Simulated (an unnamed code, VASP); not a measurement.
BiS: VASP beside the unnamed code

File POSCAR:

```
BiS
1.0
    0.0000000000      2.8749210000      2.8749210000
    2.8749210000      0.0000000000      2.8749210000
    2.8749210000      2.8749210000      0.0000000000
Bi S
1 1
Direct
    0.0000000000      0.0000000000      0.0000000000
    0.5000000000      0.5000000000      0.5000000000
```

File INCAR.step1:

```
PREC = Accurate
ENCUT = 550
ISMEAR = -1
SIGMA = 0.1
LREAL = False
LASPH = True
NELM = 120
NBANDS = 18
GGA = PE
ALGO = Normal
EDIFF = 1E-5
LWAVE = True
LCHARG = False
GGA_COMPAT = False
```

Contents of INCAR.step2:

```
PREC = Accurate
ENCUT = 550
EDIFF = 1E-6
ISMEAR = -1
SIGMA = 0.1
LREAL = False
LASPH = True
NELM = 120
ALGO = Normal
ISIF = 2
LWAVE = False
LCHARG = False
METAGGA = R2SCAN
LMIXTAU = True
NBANDS = 18
ISTART = 1
GGA_COMPAT = False
```

The input KPOINTS:

```
regular mesh
0
Gamma
  5 5 5
```

Input for the unnamed code:

```yaml
crystal:
  lattice:
    - [0.0, 2.874921, 2.874921]
    - [2.874921, 0.0, 2.874921]
    - [2.874921, 2.874921, 0.0]
  atoms:
    - { symbol: Bi, position: [0.0, 0.0, 0.0] }
    - { symbol: S, position: [0.5, 0.5, 0.5] }
  symmetry: { tolerance: 0.0003 }
kpoints:
  mp_grid: { grid: [5, 5, 5], shift: [0, 0, 0] }
magnetization:
  spin_polarized: false
scf:
  occupations: { method: fermi_dirac }
  n_extra_bands: 32
hamiltonian:
  pseudopotentials: { kind: paw }
  xc: r2scan
basis:
  ecutwfc: 500
output:
  forces: true
  stress: true
  eigenvalues: true
  write_density: true
  write_potential: true
  elf: true
  volumetric_format: npy
```

Alike in both runs: task single point; functional r2SCAN; k mesh 5 × 5 × 5; no spin polarisation.

|  | VASP | unnamed code |
| --- | --- | --- |
| version | VASP 6.6.1 | unnamed code |
| potentials or method | VASP PAW PBE potentials, release 64 (Bi_d, S), cutoff 550 eV | PAW plane waves |
| occupations | fermi-dirac, width 0.1 eV | fermi-dirac |
| valence electrons in the cell | 21 | 21 |

```csv
,VASP,unnamed code,unnamed code less VASP
gap on the k mesh at the Fermi level (eV),none,none,-
pressure (GPa),7.4,7.4,0.00
```

VASP's potentials were made for PBE, not for r2SCAN. A gap of «none» marks a metal or a gap that the smearing closes.

The k mesh is coarse, so the values compare programs but aren't converged. Neither program's run includes spin-orbit coupling.

Cost of the runs:

|  | VASP | unnamed code |
| --- | --- | --- |
| wall time | not given | 4 s |
| run on | 1 core | 1 thread |
| processor | Intel Xeon Platinum 8488C (Sapphire Rapids) | Arm Neoverse V1 |
| launch command | `mpirun -np 1 vasp_std > vasp.out` | `dft run input.yaml --threads 1 --pin off --max-ram 2560MiB --backend cpu --events-out ev --progress --plain --runs-dir out` |

Each time is that of a single run on a shared host, so it is rough. A run may also have computed things that aren't shown. The unnamed code was a development build. These times show the scale of the cost.
